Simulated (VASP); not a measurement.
Here is a VASP 6.6.1 calculation.

The input POSCAR:

```
CsI
1.0
    4.6808675000      0.0000000000      0.0000000000
    0.0000000000      4.6808675000      0.0000000000
    0.0000000000      0.0000000000      4.7950350000
Cs I
1 1
Direct
    0.0000000000      0.0000000000      0.0000000000
    0.5000000000      0.5000000000      0.5000000000
```

File INCAR.step1:

```
  ALGO = Normal
  EDIFF = 1E-4
  ENCUT = 520
  GGA = PE
  ISMEAR = 0
  LASPH = True
  LCHARG = False
  LREAL = False
  LWAVE = True
  NBANDS = 15
  NELM = 60
  PREC = Accurate
  SIGMA = 0.05
```

Contents of INCAR.step2:

```
  ALGO = Normal
  EDIFF = 1E-6
  ENCUT = 520
  ISIF = 2
  ISMEAR = 0
  ISTART = 1
  LASPH = True
  LCHARG = True
  LELF = True
  LMIXTAU = True
  LREAL = False
  LVHAR = True
  LWAVE = False
  METAGGA = R2SCAN
  NBANDS = 15
  NELM = 60
  PREC = Accurate
  SIGMA = 0.05
```

File KPOINTS:

```
k-points
0
Gamma
  6 6 6
```

Potentials or basis: VASP PAW PBE potentials, release 64 (Cs_sv, I).

Launch:

```sh
$ cat potpaw_PBE.64/Cs_sv/POTCAR potpaw_PBE.64/I/POTCAR > POTCAR
$ cp INCAR.step1 INCAR
$ mpirun -np 1 vasp_std > vasp.out
$ cp INCAR.step2 INCAR
$ mpirun -np 1 vasp_std > vasp.out
```

What does it give for the pressure?

-0.7 GPa.

Estimate the band gap on the k mesh.

4.22 eV (least direct gap 4.31 eV).

Stress tensor (GPa, compression positive):
```
-0.55  0.00  0.00
 0.00 -0.55  0.00
 0.00  0.00 -0.95
```

Caveat: the cell differs from its parent crystal (strain +0.025 along x and y, +0.050 along z); the PAW data sets were made with another functional, which shifts forces and pressure a little; spin-orbit coupling is left out, which moves the levels of the heavy elements. A k mesh can miss the band edges.

Run time: the r2SCAN single point behind this (2 atoms in its input) took 4.7 min of wall time on one MPI rank of Intel Xeon 8259CL. The host was shared, so the time is rough.
